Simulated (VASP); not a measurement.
Here is a VASP 6.6.1 calculation.

Contents of INCAR:

```
SYSTEM = Fe
ALGO     = Fast           ! electronic algorithm
EDIFF    = 1E-6           ! SCF threshold, eV
ENCUT    = 520            ! plane-wave cutoff, eV
GGA      = PS             ! functional
ISIF     = 2              ! what is computed and relaxed
ISMEAR   = 0              ! smearing method
LASPH    = .TRUE.         ! aspherical terms in the spheres
LCHARG   = .FALSE.        ! write CHGCAR
LREAL    = .FALSE.        ! projectors in reciprocal space
LWAVE    = .FALSE.        ! write WAVECAR
NBANDS   = 15             ! bands
NELM     = 60             ! most SCF steps
PREC     = Accurate       ! precision mode
SIGMA    = 0.15           ! smearing width, eV
```

KPOINTS

```
k-points
0
G
  24 24 14
  0 0 0
```

File POSCAR:

```
Fe
1.0
    2.4341575853      0.0000000000      0.0000000000
   -1.2170787927      2.1080423057      0.0000000000
    0.0000000000      0.0000000000      3.8419344700
Fe
2
Direct
    0.3333333333      0.6666666667      0.2500000000
    0.6666666667      0.3333333333      0.7500000000
```

Potentials or basis: VASP PAW PBE potentials, release 64 (Fe).

The run is started by

```bash
$ cat potpaw_PBE.64/Fe/POTCAR > POTCAR
$ mpirun -np 1 vasp_std > vasp.out
```

(1) Estimate the band gap on the k mesh.

(2) Estimate the pressure.

Answers

(1) zero (bands 8 and 9 overlap by 1.97 eV).

(2) -1.6 GPa.

Caveat: the PAW data sets were made with another functional, which shifts forces and pressure a little; the run has no spin polarisation.

Run time: the PBEsol single point behind this (2 atoms in its input) took 2.6 min on one MPI rank of Intel Xeon Platinum 8175M (Skylake/Cascade Lake). The host was shared, so the time is rough.
